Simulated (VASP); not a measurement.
Be7Te:

```
CELL_PARAMETERS angstrom
-3.42829 3.42829 2.19833
3.42829 -3.42829 2.19833
3.42829 3.42829 -2.19833
ATOMIC_POSITIONS crystal
Be 0.50000 0.73428 0.23428
Be 0.50000 0.26572 0.76572
Be 0.26572 0.50000 0.76572
Be 0.73428 0.50000 0.23428
Be 0.50000 0.00000 0.50000
Be 0.00000 0.50000 0.50000
Be 0.50000 0.50000 0.00000
Te 0.00000 0.00000 0.00000
```

The cell was generated, and may not be a known phase.

* Program: VASP 6.6.1
* Task: relaxation of cell and atoms
* Functional: PBE
* Potentials or basis: VASP PAW PBE potentials, release 64 (Be, Te)
* Cutoff: 600 eV
* k mesh: 4 × 4 × 4
* Occupations: gaussian, width 0.2 eV
* Spin: no spin polarisation

At the start: pressure 25.9 GPa; volume 12.92 Å³/atom.

How do energy, volume and symmetry change on relaxing?

Over 7 steps the energy falls by 512.2 meV/atom and the volume is 17.26 Å³/atom (+33.6 %); space group I4/mmm (No. 139, to 0.1 Å) before and after.

The path:
```tsv
step	energy change (eV)	largest force (eV/Å)	pressure (GPa)	volume (Å³)
1	0.0000	3.0633	25.89	103.35
2	-3.9262	0.8338	0.48	137.00
3	-3.9258	0.9307	-0.42	139.81
4	-3.9287	0.9045	-0.16	138.98
5	-4.0858	0.1769	-0.85	139.93
6	-4.0860	0.1554	-0.86	139.96
7	-4.0977	0.0552	-0.31	138.04
```

Final structure:
```
Be Te
1.0
    -4.01076    4.01076    2.14533
     4.01076   -4.01076    2.14533
     4.01076    4.01076   -2.14533
Be Te
7 1
Direct
  0.50000 0.75075 0.25075
  0.50000 0.24925 0.74925
  0.24925 0.50000 0.74925
  0.75075 0.50000 0.25075
  0.50000 0.00000 0.50000
  0.00000 0.50000 0.50000
  0.50000 0.50000 0.00000
  0.00000 0.00000 0.00000
```

Caveat: the k points lie up to 0.42 Å⁻¹ apart in the final cell, too coarse for converged energies and pressures of a metal; the volume moved by over 15 % at a fixed basis, so the end points are rough; the relaxation stopped at a loose force limit of 0.08 eV/Å, so its end isn't a converged minimum.

The PBE cell relaxation behind this (8 atoms in its input) took 4.2 min of wall time on one MPI rank of Intel Xeon 8481C. Launch command: `mpirun -np 1 vasp_std > vasp.out`. The host was shared with other jobs.
